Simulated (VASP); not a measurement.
Input of a VASP 6.6.1 run:

INCAR

```
ALGO = Normal ; EDIFF = 1E-6
EDIFFG = -0.01 ; ENCUT = 600
GGA = RP ; IBRION = 2
ISIF = 3 ; ISMEAR = -1
LASPH = T ; LCHARG = F
LREAL = F ; LWAVE = F
NELM = 100 ; NSW = 80
PREC = Accurate ; SIGMA = 0.1
```

File KPOINTS:

```
k-points
0
Gamma
  12 12 10
```

The input POSCAR:

```
Ga
1.0
    1.3830000000     -4.0265000000      0.0000000000
    1.3830000000      4.0265000000      0.0000000000
   -0.1174500000      0.0000000000      3.3299300000
Ga
2
Direct
    0.8690000000      0.1310000000      0.2500000000
    0.1310000000      0.8690000000      0.7500000000
```

Potentials or basis: VASP PAW PBE potentials, release 64 (Ga_d).

Launch:

```sh
$ cat potpaw_PBE.64/Ga_d/POTCAR > POTCAR
$ mpirun -np 1 vasp_std > vasp.out
```

(1) Estimate the space group after relaxing (to 0.1 Å).

(2) Estimate the relaxed volume.

Results:

(1) Cmcm (No. 63).

(2) 19.99 Å³/atom.

Caveat: the PAW data sets were made with another functional, which shifts forces and pressure a little.

Cost: the RPBE cell relaxation behind this (2 atoms in its input) took 36 min of wall time on one MPI rank of Intel Xeon 6975P-C (Granite Rapids). The host was shared with other jobs, which can slow a run.
